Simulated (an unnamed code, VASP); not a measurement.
# Two plane-wave programs on SrTiO3

INCAR

```
SYSTEM = SrTiO3
ALGO = Normal
EDIFF = 1E-6
ENCUT = 520
GGA = PE
ISIF = 2
ISMEAR = 0
LASPH = .TRUE.
LCHARG = .FALSE.
LREAL = .FALSE.
LWAVE = .FALSE.
NBANDS = 28
NELM = 80
PREC = Accurate
SIGMA = 0.05
```

KPOINTS

```
k-points
0
G
  8 8 8
  0 0 0
```

File POSCAR:

```
SrTiO3
1.0
    3.9364094381      0.0000000000      0.0000000000
    0.0000000000      3.9364094381      0.0000000000
    0.0000000000      0.0000000000      3.9364094381
Sr Ti O
1 1 3
Direct
    0.0253481367      0.0000000000      0.0000000000
    0.4771885974      0.5000000000      0.5000000000
   -0.0199193655      0.5000000000      0.5000000000
    0.4746734045      0.0000000000      0.5000000000
    0.4746734045      0.5000000000      0.0000000000
```

Input for the unnamed code:

```yaml
crystal:
  lattice:
    - [3.9364094381, 0.0, 0.0]
    - [0.0, 3.9364094381, 0.0]
    - [0.0, 0.0, 3.9364094381]
  atoms:
    - { symbol: Sr, position: [0.0253481367, 0.0, 0.0] }
    - { symbol: Ti, position: [0.4771885974, 0.5, 0.5] }
    - { symbol: O, position: [-0.0199193655, 0.5, 0.5] }
    - { symbol: O, position: [0.4746734045, 0.0, 0.5] }
    - { symbol: O, position: [0.4746734045, 0.5, 0.0] }
basis:
  ecutwfc: 520.0
kpoints:
  mp_grid: { grid: [8, 8, 8] }
hamiltonian:
  xc: pbe
  pseudopotentials: { kind: paw, paw: { folder: soft_1 } }
scf:
  occupations: { method: gaussian, width: 0.05 }
output:
  forces: true
  stress: true
  eigenvalues: true
```

Change from the starting cell: mode 1 frozen in at -0.038 Å and mode 7 at +0.115 Å (largest displacements).

Alike in both runs: task single point; functional PBE; k mesh 8 × 8 × 8; occupations gaussian, width 0.05 eV; no spin polarisation.

|  | VASP | unnamed code |
| --- | --- | --- |
| version | VASP 6.6.1 | unnamed code |
| potentials or method | VASP PAW PBE potentials, release 64 (Sr_sv, Ti_sv, O) | scalar-relativistic, plane waves, PAW |
| plane-wave cutoff (eV) | 520 | 520 |
| valence electrons in the cell | 40 | 40 |

|  | VASP | unnamed code | unnamed code less VASP |
| --- | --- | --- | --- |
| gap on the k mesh at the Fermi level (eV) | 1.79 | 1.82 | +0.033 |
| least direct gap on the mesh (eV) | 2.16 | 2.18 | +0.018 |
| pressure (GPa) | 1.5 | 0.9 | -0.62 |
| traceless stress, the component that is largest in VASP (GPa) | -0.05 | -0.05 | +0.003 |
| rms of the force components (eV/Å) | 0.219 | 0.210 | -0.0088 |

Atom by atom the forces differ by 0.010 eV/Å (rms over components).

Run times:

- unnamed code: 15 s of wall time on 2 threads of an Arm Neoverse N1, started by `dft run input.yaml --threads 2 --pin off --max-ram 4096MiB --backend cpu --events-out ev --progress --plain --runs-dir out`.

Each time is that of a single run on a shared host, so it is rough. A time includes anything else that the run computed. The unnamed code was a development build. These times show the scale of the cost.
